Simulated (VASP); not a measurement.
System: TlS, a slab with vacuum.

```xyz
4
Lattice="4.0009 0.0000 0.0000 -2.0004 3.4649 0.0000 0.0000 0.0000 33.6548" Properties=species:S:1:pos:R:3 pbc="T T T"
Tl    0.0000    2.3099   12.4226
Tl    0.0000    2.3099    9.5774
S     2.0004    1.1550   13.6318
S     2.0004    1.1550    8.3682
```

Base run:

| Item | Value |
| --- | --- |
| Program | VASP 6.6.1 |
| Functional | r2SCAN |
| Potentials or basis | VASP PAW PBE potentials, release 64 (Tl_d, S) |
| Cutoff | 440 eV |
| k mesh | 12 × 12 × 1 |
| Occupations | gaussian, width 0.01 eV |
| Spin | no spin polarisation |

Its results: band gap on the k mesh 1.04 eV (least direct gap 1.10 eV).

Problem. The run is repeated on the same cell with these changes: functional from r2SCAN to PBE; cutoff from 440 eV to 400 eV; further incar settings from ALGO = Normal; EDIFF = 1e-06; NBANDS = 27 to ALGO = Normal; EDIFF = 1e-06; NBANDS = 27; NELMDL = -8. What comes out?

Solution. Band gap on the k mesh 0.82 eV (least direct gap 0.90 eV).

Caveats: spin-orbit coupling is left out, which moves the levels of the heavy elements.

A k mesh can miss the band edges.

Wall times with 4 atoms in the input: PBE single point, 3.7 min; r2SCAN single point, 17 min. They ran on one MPI rank of Intel Xeon Platinum 8488C (Sapphire Rapids). Launch command: `mpirun -np 1 vasp_std > vasp.out`. This isn't a like-for-like benchmark. The hosts were shared with other jobs, which can slow a run.
